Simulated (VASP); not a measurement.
# W3Cl (Pm-3m) in VASP: single point with PBE

Aim: the single point of W3Cl with PBE.

Everything below comes from runs of VASP 6.6.1. Logs are shortened: lines on timing, memory, paths and dates and some standing lists are left out, and cuts for length are marked.

## Step 1: The cell of the first run

It takes space group Pm-3m (No. 221, cubic). The conventional cell has a = 4.037 Å, b = 4.037 Å, c = 4.037 Å, α = 90.00°, β = 90.00°, γ = 90.00°. W (site symmetry 4/mmm) has 8 W at 2.85 Å and 4 Cl at 2.85 Å within 3.8 Å. Within 3.8 Å of Cl (site symmetry m-3m) lie 12 W at 2.85 Å.

The cell was generated, and may not be a known phase.

## Step 2: Single point, PBE

The input, INCAR:

```
PREC = Accurate
ENCUT = 500
EDIFF = 1E-6
ISMEAR = 0
SIGMA = 0.2
LREAL = F
LASPH = T
NELM = 120
ALGO = Normal
ISIF = 2
LWAVE = F
LCHARG = T
GGA = PE
LELF = T
LVHAR = T
NBANDS = 32
GGA_COMPAT = F
```

The input, KPOINTS:

```
regular mesh
0
Gamma
  5 5 5
```

The input, POSCAR:

```
W3Cl
1.0
    4.0373685956      0.0000000000      0.0000000000
    0.0000000000      4.0373685956      0.0000000000
    0.0000000000      0.0000000000      4.0373685956
W Cl
3 1
Direct
    0.5000000000      0.0000000000      0.0000000000
    0.0000000000      0.5000000000      0.0000000000
    0.0000000000      0.0000000000      0.5000000000
    0.5000000000      0.5000000000      0.5000000000
```

Potentials or basis: VASP PAW PBE potentials, release 64 (W_sv, Cl).

The run is started by

```sh
$ cat potpaw_PBE.64/W_sv/POTCAR potpaw_PBE.64/Cl/POTCAR > POTCAR
$ mpirun -np 1 vasp_std > vasp.out
```

OUTCAR:

```text
PREC = Accurate
   ENCUT = 500
   EDIFF = 1E-6
   ISMEAR = 0
   LREAL = F
   LASPH = T
   NELM = 120
   ISIF = 2
   GGA = PE

 ion  position               nearest neighbor table
   1  0.500  0.000  0.000-   2 2.85   3 2.85   4 2.85   3 2.85   4 2.85   2 2.85   4 2.85   4 2.85
                             2 2.85   3 2.85   3 2.85   2 2.85
   2  0.000  0.500  0.000-   1 2.85   3 2.85   4 2.85   3 2.85   4 2.85   1 2.85   3 2.85   3 2.85
                             1 2.85   4 2.85   4 2.85   1 2.85
   3  0.000  0.000  0.500-   1 2.85   2 2.85   4 2.85   1 2.85   2 2.85   2 2.85   4 2.85   2 2.85
                             1 2.85   4 2.85   1 2.85   4 2.85
   4  0.500  0.500  0.500-   1 2.85   2 2.85   3 2.85   1 2.85   2 2.85   1 2.85   3 2.85   1 2.85
                             2 2.85   3 2.85   2 2.85   3 2.85

  LATTYP: Found a simple cubic cell.
 ALAT       =     4.0373685956

  Lattice vectors:

 A1 = (   4.0373685956,   0.0000000000,   0.0000000000)
 A2 = (   0.0000000000,   4.0373685956,   0.0000000000)
 A3 = (   0.0000000000,   0.0000000000,   4.0373685956)

Analysis of symmetry for initial positions (statically):
=====================================================================
 Subroutine PRICEL returns:
 Original cell was already a primitive cell.

 Routine SETGRP: Setting up the symmetry group for a
 simple cubic supercell.

 Subroutine GETGRP returns: Found 48 space group operations
 (whereof 48 operations were pure point group operations)
 out of a pool of 48 trial point group operations.

The static configuration has the point symmetry O_h .

Analysis of symmetry for dynamics (positions and initial velocities):
=====================================================================
 Subroutine PRICEL returns:
 Original cell was already a primitive cell.

 Routine SETGRP: Setting up the symmetry group for a
 simple cubic supercell.

 Subroutine GETGRP returns: Found 48 space group operations
 (whereof 48 operations were pure point group operations)
 out of a pool of 48 trial point group operations.

The dynamic configuration has the point symmetry O_h .

 Subroutine INISYM returns: Found 48 space group operations
 (whereof 48 operations are pure point group operations),
 and found     1 'primitive' translations

----------------------------------------------------------------------------------------

                                     Primitive cell

  volume of cell :      65.8105

  direct lattice vectors                    reciprocal lattice vectors
[... 78 lines left out ...]
   EDIFFG = 0.1E-04   stopping-criterion for IOM
   NSW    =      0    number of steps for IOM
   IBRION =     -1    ionic relax: 0-MD 1-quasi-New 2-CG
   NFREE  =      0    steps in history (QN), initial steepest desc. (CG)
   ISIF   =      2    stress and relaxation
   ISYM   =      2    0-nonsym 1-usesym 2-fastsym
   POTIM  = 0.5000    time-step for ionic-motion
   TEBEG  =    0.0;   TEEND  =   0.0 temperature during run
   PSTRESS=    0.0 pullay stress
   NELECT =      49.0000    total number of electrons
   NUPDOWN=      -1.0000    fix difference up-down
   EMIN   =  10.00;   EMAX   =-10.00  energy-range for DOS
   EFERMI =   0.00;   METHOD = LEGACY
   ISMEAR =     0;   SIGMA  =   0.20  broadening in eV -4-tet -1-fermi 0-gaus
   EFERMI_NEDOS =   21; number of points for ismear=-14 and -15
   IALGO  =     38    algorithm
   IMIX   =      4    mixing-type and parameters
     AMIX     =   0.40;   BMIX     =  1.00
     AMIX_MAG =   1.60;   BMIX_MAG =  1.00
  volume/ion in A,a.u.               =      16.45       111.03
  Fermi-wavevector in a.u.,A,eV,Ry     =   1.483799  2.803974 29.955403  2.201660
  Thomas-Fermi vector in A             =   2.597416
   LORBIT       =      0    0 simple, 1 ext, 2 COOP (PROOUT), +10 PAW based schemes
   GGA     = PE    functional components
   LHFCALC =     F    Hartree Fock is set to
   AEXX    =    0.0000 exact exchange contribution
   IVDW    =     0    specifies the selected vdW correction
   LEPSILON=     F    determine dielectric tensor
   LRPA    =     F    only Hartree local field effects (RPA)
 non-spin polarized calculation
 Gauss-broadening in eV      SIGMA  =   0.20
  energy-cutoff  :      500.00
  volume of cell :       65.81
 maximum number of plane-waves:      1743
 NGX is ok and might be reduce to    30

 number of electron      48.9999991 magnetization

 Free energy of the ion-electron system (eV)
  ---------------------------------------------------
  ext. energy  EPLUGINS =         0.00000000
  ---------------------------------------------------
  free energy    TOTEN  =       -34.63670760 eV

  energy without entropy =      -34.53187622  energy(sigma->0) =      -34.58429191

 E-fermi :  10.8122     XC(G=0): -12.8271

 val. band max:       10.7830919440   @ k =   0.4000   0.0000   0.0000
 cond. band min:      10.8587470111   @ k =   0.4000   0.2000   0.2000
 fundamental gap:      0.0756550671
 Fermi energy:        10.8121836210

 k-point     1 :       0.0000    0.0000    0.0000
  band No.  band energies     occupation
      1     -63.6999      2.00000
      2     -63.5957      2.00000
      3     -63.5957      2.00000
      4     -28.2414      2.00000
      5     -28.2414      2.00000
      6     -28.2414      2.00000
[... 339 lines left out ...]
     31      13.4766      0.00000
     32      15.0018      0.00000

------------------------ aborting loop because EDIFF is reached ----------------------------------------

  FORCE on cell =-STRESS in cart. coord.  units (eV):
  Direction    XX          YY          ZZ          XY          YZ          ZX
  --------------------------------------------------------------------------------------
  -------------------------------------------------------------------------------------
  Total        0.2079117      0.2079117      0.2079117     -0.0000000      0.0000000     -0.0000000
  in kB        5.0616764      5.0616764      5.0616764     -0.0000000      0.0000000     -0.0000000
  external PRESSURE =       5.0616764 kB  Pullay stress =       0.0000000 kB

 VOLUME and BASIS-vectors are now :
 -----------------------------------------------------------------------------
  energy-cutoff  :      500.00
  volume of cell :       65.81
      direct lattice vectors                 reciprocal lattice vectors
     4.037368596  0.000000000  0.000000000     0.247686080  0.000000000  0.000000000
     0.000000000  4.037368596  0.000000000     0.000000000  0.247686080  0.000000000
     0.000000000  0.000000000  4.037368596     0.000000000  0.000000000  0.247686080

 POSITION                                       TOTAL-FORCE (eV/Angst)
 -----------------------------------------------------------------------------------
      2.01868      0.00000      0.00000         0.000000      0.000000      0.000000
      0.00000      2.01868      0.00000         0.000000      0.000000      0.000000
      0.00000      0.00000      2.01868         0.000000      0.000000      0.000000
      2.01868      2.01868      2.01868         0.000000      0.000000      0.000000
 -----------------------------------------------------------------------------------
    total drift:                                0.000000     -0.000000      0.000000

  FREE ENERGIE OF THE ION-ELECTRON SYSTEM (eV)
  ---------------------------------------------------
  free  energy   TOTEN  =       -34.6367075974 eV

  energy  without entropy=      -34.5318762159  energy(sigma->0) =      -34.58429191
```

OSZICAR:

```text
N       E                     dE             d eps       ncg     rms          rms(c)
DAV:   1     0.580297656527E+03    0.58030E+03   -0.27600E+04   640   0.166E+03
DAV:   2    -0.448212884699E+01   -0.58478E+03   -0.56619E+03   672   0.522E+02
DAV:   3    -0.352648792460E+02   -0.30783E+02   -0.29158E+02   800   0.112E+02
DAV:   4    -0.360398972377E+02   -0.77502E+00   -0.75870E+00   736   0.173E+01
DAV:   5    -0.360616063994E+02   -0.21709E-01   -0.21186E-01   752   0.239E+00    0.410E+01
DAV:   6    -0.348879307780E+02    0.11737E+01   -0.16477E+00   712   0.903E+00    0.219E+01
DAV:   7    -0.346477624143E+02    0.24017E+00   -0.12300E+00   760   0.730E+00    0.516E+00
DAV:   8    -0.346370368494E+02    0.10726E-01   -0.81000E-02   704   0.227E+00    0.132E-01
DAV:   9    -0.346368151749E+02    0.22167E-03   -0.19147E-03   776   0.304E-01    0.917E-02
DAV:  10    -0.346367199152E+02    0.95260E-04   -0.17508E-04   712   0.102E-01    0.496E-02
DAV:  11    -0.346367102646E+02    0.96505E-05   -0.92696E-06   768   0.205E-02    0.201E-02
DAV:  12    -0.346367078206E+02    0.24441E-05   -0.42756E-06   648   0.165E-02    0.422E-03
DAV:  13    -0.346367075974E+02    0.22316E-06   -0.15282E-07   384   0.297E-03
   1 F= -.34636708E+02 E0= -.34584292E+02  d E =-.104831E+00
```

It took 26 s on 1 thread of Intel Xeon 8481C, shared host; peak memory 0.17 GiB.

Results:

- Free energy: -34.6367 eV
- Pressure: 0.5 GPa
- Band gap on the k mesh: zero (an odd number of electrons rules out a gap without spin polarisation)

Caveat: spin-orbit coupling is left out, which moves the levels of the heavy elements.

The gap in the log of VASP goes by the Fermi energy; the results here count the filled bands.